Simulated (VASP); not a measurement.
# Ho (Fm-3m) in VASP: further runs

The runs below take Ho through single point, with PBE.

All numbers are computed with VASP 6.6.1; they aren't measurements. Logs are shortened: lines on timing, memory, paths and dates and some standing lists are left out, and cuts for length are marked.

### 1 The cell of the first run

Symmetry: Fm-3m, No. 225, cubic system. The conventional cell has a = 5.026 Å, b = 5.026 Å, c = 5.026 Å, α = 90.00°, β = 90.00°, γ = 90.00°. Within 4.7 Å of Ho (site symmetry m-3m) lie 12 Ho at 3.55 Å.

This isn't the form of Ho at room conditions, which is hcp.

### 2 Single point, PBE, collinear spin, ferromagnetic start (31.74 Å³/atom)

Contents of INCAR:

```
  ALGO = Normal
  EDIFF = 1E-6
  ENCUT = 600
  GGA = PE
  GGA_COMPAT = False
  ISIF = 2
  ISMEAR = 0
  ISPIN = 2
  LASPH = True
  LCHARG = True
  LELF = True
  LMAXMIX = 6
  LORBIT = 11
  LREAL = False
  LVHAR = True
  LWAVE = False
  MAGMOM = 3.69
  NBANDS = 20
  NELM = 200
  PREC = Accurate
  SIGMA = 0.05
```

Contents of KPOINTS:

```
k-points
0
Gamma
  8 8 8
```

Contents of POSCAR:

```
Ho
1.0
    0.0000000000      2.5131269752      2.5131269752
    2.5131269752      0.0000000000      2.5131269752
    2.5131269752      2.5131269752      0.0000000000
Ho
1
Direct
    0.0000000000      0.0000000000      0.0000000000
```

Potentials or basis: VASP PAW PBE potentials, release 64 (Ho).

The run is started by

```
$ cat potpaw_PBE.64/Ho/POTCAR > POTCAR
$ mpirun -np 1 vasp_std > vasp.out
```

OUTCAR:

```text
EDIFF = 1E-6
   ENCUT = 600
   GGA = PE
   ISIF = 2
   ISMEAR = 0
   ISPIN = 2
   LASPH = True
   LORBIT = 11
   LREAL = False
   NELM = 200
   PREC = Accurate

 ion  position               nearest neighbor table
   1  0.000  0.000  0.000-

  LATTYP: Found a face centered cubic cell.
 ALAT       =     5.0262539504

  Lattice vectors:

 A1 = (   0.0000000000,   2.5131269752,   2.5131269752)
 A2 = (   2.5131269752,   0.0000000000,   2.5131269752)
 A3 = (   2.5131269752,   2.5131269752,   0.0000000000)

Analysis of symmetry for initial positions (statically):
=====================================================================
 Subroutine PRICEL returns:
 Original cell was already a primitive cell.

 Routine SETGRP: Setting up the symmetry group for a
 face centered cubic supercell.

 Subroutine GETGRP returns: Found 48 space group operations
 (whereof 48 operations were pure point group operations)
 out of a pool of 48 trial point group operations.

The static configuration has the point symmetry O_h .

Analysis of symmetry for dynamics (positions and initial velocities):
=====================================================================
 Subroutine PRICEL returns:
 Original cell was already a primitive cell.

 Routine SETGRP: Setting up the symmetry group for a
 face centered cubic supercell.

 Subroutine GETGRP returns: Found 48 space group operations
 (whereof 48 operations were pure point group operations)
 out of a pool of 48 trial point group operations.

The dynamic configuration has the point symmetry O_h .

Analysis of structural, dynamic, and magnetic symmetry:
=====================================================================
 Subroutine PRICEL returns:
 Original cell was already a primitive cell.

 Routine SETGRP: Setting up the symmetry group for a
 face centered cubic supercell.

 Subroutine GETGRP returns: Found 48 space group operations
 (whereof 48 operations were pure point group operations)
 out of a pool of 48 trial point group operations.

The overall configuration has the point symmetry O_h .

 Subroutine INISYM returns: Found 48 space group operations
 (whereof 48 operations are pure point group operations),
 and found     1 'primitive' translations

----------------------------------------------------------------------------------------

                                     Primitive cell

  volume of cell :      31.7449

  direct lattice vectors                    reciprocal lattice vectors
     0.000000000  2.513126975  2.513126975    -0.198955327  0.198955327  0.198955327
[... 100 lines left out ...]
   EFERMI_NEDOS =   21; number of points for ismear=-14 and -15
   IALGO  =     38    algorithm
   IMIX   =      4    mixing-type and parameters
     AMIX     =   0.40;   BMIX     =  1.00
     AMIX_MAG =   1.60;   BMIX_MAG =  1.00
  volume/ion in A,a.u.               =      31.74       214.22
  Fermi-wavevector in a.u.,A,eV,Ry     =   1.426451  2.695601 27.684621  2.034762
  Thomas-Fermi vector in A             =   2.546727
   LORBIT       =     11    0 simple, 1 ext, 2 COOP (PROOUT), +10 PAW based schemes
   GGA     = PE    functional components
   LHFCALC =     F    Hartree Fock is set to
   AEXX    =    0.0000 exact exchange contribution
   IVDW    =     0    specifies the selected vdW correction
   LEPSILON=     F    determine dielectric tensor
   LRPA    =     F    only Hartree local field effects (RPA)
 spin polarized calculation
 Gauss-broadening in eV      SIGMA  =   0.05
  energy-cutoff  :      600.00
  volume of cell :       31.74
 maximum number of plane-waves:      1068
   NGX = 15   NGY = 15   NGZ = 15

 number of electron      21.0000013 magnetization       3.5587832

 Free energy of the ion-electron system (eV)
  ---------------------------------------------------
  ext. energy  EPLUGINS =         0.00000000
  ---------------------------------------------------
  free energy    TOTEN  =        -6.48370342 eV

  energy without entropy =       -6.47302065  energy(sigma->0) =       -6.47836203

 E-fermi :   2.5166     XC(G=0): -10.0464

 val. band max:        2.5019054245   @ k =  -0.3750   0.5000   0.1250
 cond. band min:       2.5210416579   @ k =  -0.3750   0.2500   0.1250
 fundamental gap:      0.0191362333
 Fermi energy:         2.5166486322

 spin component 1

 k-point     1 :       0.0000    0.0000    0.0000
  band No.  band energies     occupation
      1     -45.5531      1.00000
      2     -20.2563      1.00000
      3     -20.2563      1.00000
      4     -20.2563      1.00000
      5      -2.6502      1.00000
      6      -0.3282      1.00000
[... 541 lines left out ...]
     19      14.3868      0.00000
     20      14.9806      0.00000

 [... further k-points ...]

 spin component 2

 k-point     1 :       0.0000    0.0000    0.0000
  band No.  band energies     occupation
      1     -43.9890      1.00000
      2     -19.1135      1.00000
      3     -19.1135      1.00000
      4     -19.1135      1.00000
      5      -2.4402      1.00000
      6       1.7932      1.00000
[... 541 lines left out ...]
     19      14.6431      0.00000
     20      15.5400      0.00000

 [... further k-points ...]

------------------------ aborting loop because EDIFF is reached ----------------------------------------

  FORCE on cell =-STRESS in cart. coord.  units (eV):
  Direction    XX          YY          ZZ          XY          YZ          ZX
  --------------------------------------------------------------------------------------
  -------------------------------------------------------------------------------------
  Total        0.4368575      0.4368575      0.4368575      0.0000000     -0.0000000      0.0000000
  in kB       22.0484019     22.0484019     22.0484019      0.0000000     -0.0000000      0.0000000
  external PRESSURE =      22.0484019 kB  Pullay stress =       0.0000000 kB

 VOLUME and BASIS-vectors are now :
 -----------------------------------------------------------------------------
  energy-cutoff  :      600.00
  volume of cell :       31.74
      direct lattice vectors                 reciprocal lattice vectors
     0.000000000  2.513126975  2.513126975    -0.198955327  0.198955327  0.198955327
     2.513126975  0.000000000  2.513126975     0.198955327 -0.198955327  0.198955327
     2.513126975  2.513126975  0.000000000     0.198955327  0.198955327 -0.198955327

 POSITION                                       TOTAL-FORCE (eV/Angst)
 -----------------------------------------------------------------------------------
      0.00000      0.00000      0.00000         0.000000     -0.000000      0.000000
 -----------------------------------------------------------------------------------
    total drift:                               -0.000000     -0.000000     -0.000000

  FREE ENERGIE OF THE ION-ELECTRON SYSTEM (eV)
  ---------------------------------------------------
  free  energy   TOTEN  =        -6.4837034158 eV

  energy  without entropy=       -6.4730206520  energy(sigma->0) =       -6.47836203

 total charge

# of ion       s       p       d       f       tot
--------------------------------------------------
    1        2.124   5.706   0.406  10.340  18.576

 magnetization (x)

# of ion       s       p       d       f       tot
--------------------------------------------------
    1        0.005  -0.025   0.051   3.426   3.457
```

stdout:

```text
POSCAR found type information on POSCAR Ho
 POSCAR found :  1 types and       1 ions
 scaLAPACK will be used
 LDA part: xc-table for (Slater+PW92), standard interpolation
 POSCAR, INCAR and KPOINTS ok, starting setup
 FFT: planning ... GRIDC
 FFT: planning ... GRID_SOFT
 FFT: planning ... GRID
 WAVECAR not read
 entering main loop
```

It took 98 s on 1 thread of Intel Xeon Platinum 8259CL at 2.50GHz (Skylake/Cascade Lake), shared host; peak memory 0.2 GiB.

Results:

```
Free energy                                           : -6.4837 eV
Pressure                                              : 2.2 GPa
Net moment                                            : 3.56 μB per cell
Site moments                                          : Ho +3.46 μB
Valence electrons inside the program's atomic spheres : Ho 18.58
```

Levels at points of the mesh, in eV from the Fermi level:
Spin up:
```csv
k point,band 10,band 11,band 12,band 13,band 14,band 15
"(0.00, 0.00, 0.00)",-2.13,-2.13,-2.13,2.29,2.29,2.29
"(0.50, 0.00, 0.00)",-2.07,-2.03,-2.03,0.96,2.12,2.12
"(0.50, 0.50, 0.00)",-2.05,-2.03,-1.69,-0.72,2.49,6.57
```
Spin down:
| k point | band 7 | band 8 | band 9 | band 10 | band 11 | band 12 |
| --- | --- | --- | --- | --- | --- | --- |
| (0.00, 0.00, 0.00) | -0.16 | -0.16 | -0.16 | 1.06 | 1.06 | 1.06 |
| (0.50, 0.00, 0.00) | -0.26 | -0.03 | -0.03 | 0.87 | 0.87 | 1.07 |
| (0.50, 0.50, 0.00) | -0.35 | -0.13 | -0.04 | -0.04 | 0.88 | 0.88 |

Caveat: the magnetic or orbital state may not be the lowest; spin-orbit coupling is left out, which moves the levels of the heavy elements; semilocal functionals describe open f shells poorly, which spoils levels, moments and volumes. The state reached can hang on the start; a lower one may exist.

### 3 Single point, PBE, collinear spin, ferromagnetic start (34.46 Å³/atom)

This run uses another cell than the first one, of 34.46 Å³/atom.

Contents of INCAR:

```
SYSTEM = Ho
ALGO     = Normal         ! electronic algorithm
EDIFF    = 1E-6           ! SCF threshold, eV
ENCUT    = 600            ! plane-wave cutoff, eV
GGA      = PE             ! functional
GGA_COMPAT= .False.      
ISIF     = 2              ! what is computed and relaxed
ISMEAR   = 0              ! smearing method
ISPIN    = 2              ! spin polarisation
LASPH    = .True.         ! aspherical terms in the spheres
LCHARG   = .False.        ! write CHGCAR
LMAXMIX  = 6              ! l up to which the mixer works
LORBIT   = 11             ! projections on sites
LREAL    = .False.        ! projectors in reciprocal space
LWAVE    = .False.        ! write WAVECAR
MAGMOM   = 3.66           ! initial moments
NBANDS   = 20             ! bands
NELM     = 200            ! most SCF steps
PREC     = Accurate       ! precision mode
SIGMA    = 0.05           ! smearing width, eV
```

Contents of KPOINTS:

```
k-points
0
Gamma
  8 8 8
  0 0 0
```

Contents of POSCAR:

```
Ho
1.0
    0.0000000000      2.5827329028      2.5827329028
    2.5827329028      0.0000000000      2.5827329028
    2.5827329028      2.5827329028      0.0000000000
Ho
1
Direct
    0.0000000000      0.0000000000      0.0000000000
```

Potentials or basis: VASP PAW PBE potentials, release 64 (Ho).

The run is started by

```
$ cat potpaw_PBE.64/Ho/POTCAR > POTCAR
$ mpirun -np 1 vasp_std > vasp.out
```

Wall time 1.8 min (1 thread of Intel Xeon Platinum 8259CL at 2.50GHz (Skylake/Cascade Lake), shared host); peak memory 0.22 GiB.

Results (log left out):

| Item | Value |
| --- | --- |
| Free energy | -6.5025 eV |
| Pressure | 0.1 GPa |
| Net moment | 3.58 μB per cell |
| Site moments | Ho +3.45 μB |
| Valence electrons inside the program's atomic spheres | Ho 18.55 |

Levels at points of the mesh, in eV from the Fermi level:
Spin up:
```csv
k point,band 8,band 9,band 10,band 11,band 12,band 13,band 14,band 15,band 16,band 17
"(0.00, 0.00, 0.00)",-2.83,-2.17,-2.09,-2.09,-2.09,2.19,2.19,2.19,4.47,4.47
"(0.50, 0.00, 0.00)",-2.15,-2.06,-2.04,-2.01,-2.01,0.67,2.06,2.06,6.03,6.03
"(0.50, 0.50, 0.00)",-2.06,-2.02,-2.02,-2.01,-1.53,-0.60,2.06,6.12,6.46,6.46
```
Spin down:
```
           k point  band 5  band 6  band 7  band 8  band 9  band 10  band 11  band 12  band 13  band 14
(0.00, 0.00, 0.00)   -4.82   -0.68   -0.14   -0.14   -0.14     1.06     1.06     1.06     2.70     2.70
(0.50, 0.00, 0.00)   -1.71   -0.56   -0.23   -0.03   -0.03     0.90     0.90     0.95     1.07     2.41
(0.50, 0.50, 0.00)   -1.43   -0.48   -0.18   -0.12   -0.04    -0.04     0.89     0.89     0.90     2.52
```

Caveat: the magnetic or orbital state may not be the lowest; spin-orbit coupling is left out, which moves the levels of the heavy elements; semilocal functionals describe open f shells poorly, which spoils levels, moments and volumes.

### 4 Single point, PBE, collinear spin, ferromagnetic start (34.84 Å³/atom)

This run uses another cell than the first one, of 34.84 Å³/atom.

Contents of INCAR:

```
ALGO     = Normal         # electronic algorithm
EDIFF    = 1E-6           # SCF threshold, eV
ENCUT    = 600            # plane-wave cutoff, eV
GGA      = PE             # functional
GGA_COMPAT= F            
ISIF     = 2              # what is computed and relaxed
ISMEAR   = 0              # smearing method
ISPIN    = 2              # spin polarisation
LASPH    = T              # aspherical terms in the spheres
LCHARG   = T              # write CHGCAR
LELF     = T              # ELF
LMAXMIX  = 6              # l up to which the mixer works
LORBIT   = 11             # projections on sites
LREAL    = F              # projectors in reciprocal space
LVHAR    = T            
LWAVE    = F              # write WAVECAR
MAGMOM   = 3.68           # initial moments
NBANDS   = 20             # bands
NELM     = 200            # most SCF steps
PREC     = Accurate       # precision mode
SIGMA    = 0.05           # smearing width, eV
```

Contents of KPOINTS:

```
k-points
0
Gamma
  8 8 8
```

Contents of POSCAR:

```
Ho
1.0
    0.0000000000      2.5922180915      2.5922180915
    2.5922180915      0.0000000000      2.5922180915
    2.5922180915      2.5922180915      0.0000000000
Ho
1
Direct
    0.0000000000      0.0000000000      0.0000000000
```

The run is started by

```
$ cat potpaw_PBE.64/Ho/POTCAR > POTCAR
$ mpirun -np 1 vasp_std > vasp.out
```

It took 96 s on 1 thread of Intel Xeon Platinum 8259CL at 2.50GHz (Skylake/Cascade Lake), shared host; peak memory 0.21 GiB.

The run converged. Its results:

```
Free energy                                           : -6.5024 eV
Pressure                                              : -0.2 GPa
Net moment                                            : 3.58 μB per cell
Site moments                                          : Ho +3.44 μB
Valence electrons inside the program's atomic spheres : Ho 18.55
```

Levels at points of the mesh, in eV from the Fermi level:
Spin up:
```tsv
k point	band 8	band 9	band 10	band 11	band 12	band 13	band 14	band 15	band 16	band 17
(0.00, 0.00, 0.00)	-2.83	-2.16	-2.08	-2.08	-2.08	2.18	2.18	2.18	4.43	4.43
(0.50, 0.00, 0.00)	-2.14	-2.05	-2.03	-2.00	-2.00	0.63	2.05	2.05	5.97	5.97
(0.50, 0.50, 0.00)	-2.05	-2.01	-2.01	-2.00	-1.51	-0.58	2.01	6.06	6.40	6.40
```
Spin down:
```csv
k point,band 5,band 6,band 7,band 8,band 9,band 10,band 11,band 12,band 13,band 14
"(0.00, 0.00, 0.00)",-4.81,-0.68,-0.14,-0.14,-0.14,1.06,1.06,1.06,2.68,2.68
"(0.50, 0.00, 0.00)",-1.70,-0.56,-0.23,-0.03,-0.03,0.90,0.90,0.92,1.07,2.41
"(0.50, 0.50, 0.00)",-1.41,-0.48,-0.17,-0.12,-0.04,-0.04,0.90,0.90,0.91,2.47
```

Caveat: the magnetic or orbital state may not be the lowest; spin-orbit coupling is left out, which moves the levels of the heavy elements; semilocal functionals describe open f shells poorly, which spoils levels, moments and volumes.

### 5 Summary

```tsv
cell	gap on the mesh (eV)	pressure (GPa)	moment (μB)
a = 3.554 Å, angles 60.0°, 1 atom	none	2.2	3.56
a = 3.653 Å, angles 60.0°, 1 atom	none	0.1	3.58
a = 3.666 Å, angles 60.0°, 1 atom	none	-0.2	3.58
```

Alike in all rows: task single point; level PBE; potentials or basis VASP PAW PBE potentials, release 64 (Ho); spin collinear, ferromagnetic start; k mesh 8 × 8 × 8; cutoff (eV) 600; smearing gaussian 0.05 eV.

Caveats: the magnetic or orbital state may not be the lowest; spin-orbit coupling is left out, which moves the levels of the heavy elements; semilocal functionals describe open f shells poorly, which spoils levels, moments and volumes.

Absolute energies hang on the potentials; compare differences alone.
